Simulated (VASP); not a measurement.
Input of a VASP 6.6.1 run:

File POSCAR:

```
Ga2PN
1.0
    3.5136474857      0.0000000000      0.0000000000
   -1.7568237429      3.0429079826      0.0000000000
    0.0000000000      0.0000000000      5.8368505508
N P Ga
1 1 2
Direct
    0.6666666667      0.3333333333     -0.0015350822
    0.3333333333      0.6666666667      0.4958318141
    0.6666666667      0.3333333333      0.6632244454
    0.3333333333      0.6666666667      0.0924788227
```

Contents of INCAR.step1:

```
PREC = Accurate
ENCUT = 520
EDIFF = 1E-5
ISMEAR = -1
SIGMA = 0.02
LREAL = False
LASPH = True
NELM = 100
ALGO = Normal
ISIF = 2
LWAVE = True
LCHARG = False
GGA = PE
NBANDS = 26
```

Contents of INCAR.step2:

```
PREC = Accurate
ENCUT = 520
EDIFF = 1E-7
ISMEAR = -1
SIGMA = 0.02
LREAL = False
LASPH = True
NELM = 100
ALGO = Normal
ISIF = 2
LWAVE = False
LCHARG = False
GGA = PE
LHFCALC = True
HFSCREEN = 0.2079
PRECFOCK = Normal
ISTART = 1
NBANDS = 26
```

The input KPOINTS:

```
Automatic mesh
0
Gamma
  6 6 2
```

Potentials or basis: VASP PAW PBE potentials, release 64 (N, P, Ga_d).

The run is started by

```console
$ cat potpaw_PBE.64/N/POTCAR potpaw_PBE.64/P/POTCAR potpaw_PBE.64/Ga_d/POTCAR > POTCAR
$ cp INCAR.step1 INCAR
$ mpirun -np 1 vasp_std > vasp.out
$ cp INCAR.step2 INCAR
$ mpirun -np 1 vasp_std > vasp.out
```

Problem. What does it give for the largest force?

Solution. 0.097 eV/Å.

Problem. What does it give for the band gap on the k mesh?

Solution. Zero (filled and empty bands touch).

Problem. What does it give for the pressure?

Solution. 0.2 GPa.

Stress tensor (GPa, compression positive):
```
0.27 0.00 0.00
0.00 0.27 0.00
0.00 0.00 0.16
```

Caveat: the k points lie up to 0.54 Å⁻¹ apart; the PAW data sets were made with another functional, which shifts forces and pressure a little.

Timing: the HSE06 single point behind this (4 atoms in its input) took 42 min of wall time on one MPI rank of AMD EPYC 9R45 (Zen 5). The host was shared with other jobs.
